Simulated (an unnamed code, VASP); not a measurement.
One calculation of Al12NO, two programs

INCAR

```
SYSTEM = Al12NO
PREC     = Accurate       ! precision mode
ENCUT    = 520            ! plane-wave cutoff, eV
EDIFF    = 1E-7           ! SCF threshold, eV
ISMEAR   = 0              ! smearing method
SIGMA    = 0.1            ! smearing width, eV
LREAL    = .FALSE.        ! projectors in reciprocal space
LASPH    = .TRUE.         ! aspherical terms in the spheres
NELM     = 150            ! most SCF steps
ALGO     = Normal         ! electronic algorithm
ISIF     = 2              ! what is computed and relaxed
LWAVE    = .FALSE.        ! write WAVECAR
LCHARG   = .TRUE.         ! write CHGCAR
ISPIN    = 2              ! spin polarisation
MAGMOM   = 0 0 0 0 0 0 0 0 0 0 0 0 1 0 ! initial moments
LORBIT   = 11             ! projections on sites
LDIPOL   = .TRUE.       
IDIPOL   = 3            
DIPOL    = 0.5 0.5 0.305
GGA      = PE             ! functional
LELF     = .TRUE.         ! ELF
LVHAR    = .TRUE.       
LVACPOTAV= .TRUE.       
NBANDS   = 40             ! bands
```

KPOINTS

```
Automatic mesh
0
G
  5 5 1
  0 0 0
```

File POSCAR:

```
Al12NO
1.0
    5.7143028096      0.0000000000      0.0000000000
    0.0000000000      5.7143028096      0.0000000000
    0.0000000000      0.0000000000     22.1750227966
Al N O
12 1 1
Direct
    0.2500000000      0.2500000000      0.1803831291
    0.2500000000      0.7500000000      0.1803831291
    0.7500000000      0.2500000000      0.1803831291
    0.7500000000      0.7500000000      0.1803831291
    0.0000000000      0.0000000000      0.2744094953
    0.0000000000      0.5000000000      0.2744094953
    0.5000000000      0.0000000000      0.2744094953
    0.5000000000      0.5000000000      0.2744094953
    0.2500000000      0.2500000000      0.3686590481
    0.2500000000      0.7500000000      0.3686590481
    0.7500000000      0.2500000000      0.3686590481
    0.7500000000      0.7500000000      0.3686590481
    0.3985003037      0.5000000000      0.4859080821
    0.6014996963      0.5000000000      0.4859080821
```

Input for the unnamed code:

```yaml
crystal:
  lattice:
    - [5.7143028096, 0.0, 0.0]
    - [0.0, 5.7143028096, 0.0]
    - [0.0, 0.0, 22.1750227966]
  atoms:
    - { symbol: Al, position: [0.25, 0.25, 0.1803831291] }
    - { symbol: Al, position: [0.25, 0.75, 0.1803831291] }
    - { symbol: Al, position: [0.75, 0.25, 0.1803831291] }
    - { symbol: Al, position: [0.75, 0.75, 0.1803831291] }
    - { symbol: Al, position: [0.0, 0.0, 0.2744094953] }
    - { symbol: Al, position: [0.0, 0.5, 0.2744094953] }
    - { symbol: Al, position: [0.5, 0.0, 0.2744094953] }
    - { symbol: Al, position: [0.5, 0.5, 0.2744094953] }
    - { symbol: Al, position: [0.25, 0.25, 0.3686590481] }
    - { symbol: Al, position: [0.25, 0.75, 0.3686590481] }
    - { symbol: Al, position: [0.75, 0.25, 0.3686590481] }
    - { symbol: Al, position: [0.75, 0.75, 0.3686590481] }
    - { symbol: "N", position: [0.3985003037, 0.5, 0.4859080821], spin: 1.0 }
    - { symbol: O, position: [0.6014996963, 0.5, 0.4859080821] }
basis:
  ecutwfc: 420
kpoints:
  mp_grid: { grid: [5, 5, 1] }
hamiltonian:
  xc: pbe
scf:
  occupations: { method: gaussian, width: 0.1 }
output:
  forces: true
  eigenvalues: true
  populations: true
magnetization:
  spin_polarized: true
efield:
  axis: 3
  dipole_correction: true
  ramp_width: 0.04
```

Alike in both runs: task single point; functional PBE; k mesh 5 × 5 × 1; occupations gaussian, width 0.1 eV; collinear spin.

```csv
,VASP,unnamed code
version,VASP 6.6.1,unnamed code
potentials or method,"VASP PAW PBE potentials, release 64 (Al, N, O)","scalar-relativistic, plane waves, PAW"
plane-wave cutoff (eV),520,420
valence electrons in the cell,47,47
```

|  | VASP | unnamed code | unnamed code less VASP |
| --- | --- | --- | --- |
| gap on the k mesh at the Fermi level (eV) | none | none | - |
| rms of the force components (eV/Å) | 0.377 | 0.172 | -0.2056 |
| net moment per atom (μB) | 0.02 | 0.06 | +0.044 |
| size of the moment on the site where the two differ most (μB) | 0.13 | 0.21 | +0.085 |
| work function, face that differs most (eV) | 4.42 | 4.59 | +0.170 |

Site moments also hang on the region over which each program counts them. Atom by atom the forces differ by 0.214 eV/Å (rms over components). A gap of «none» marks a metal or a gap that the smearing closes. The functional is the same, so the differences come from potentials, cutoffs and numerics.

Noted on VASP's run: the standard files for N, O and F lose accuracy on very short bonds.

Run times:

- unnamed code: 19 s of wall time on 4 threads of an Intel Xeon Platinum 8375C (Ice Lake), started by `dft run input.yaml --threads 4 --pin off --max-ram 12288MiB --backend cpu --events-out ev --progress --plain --runs-dir out`.

Each time is that of a single run on a shared host, so it is rough. A run may also have computed things that aren't shown. The unnamed code was a development build.
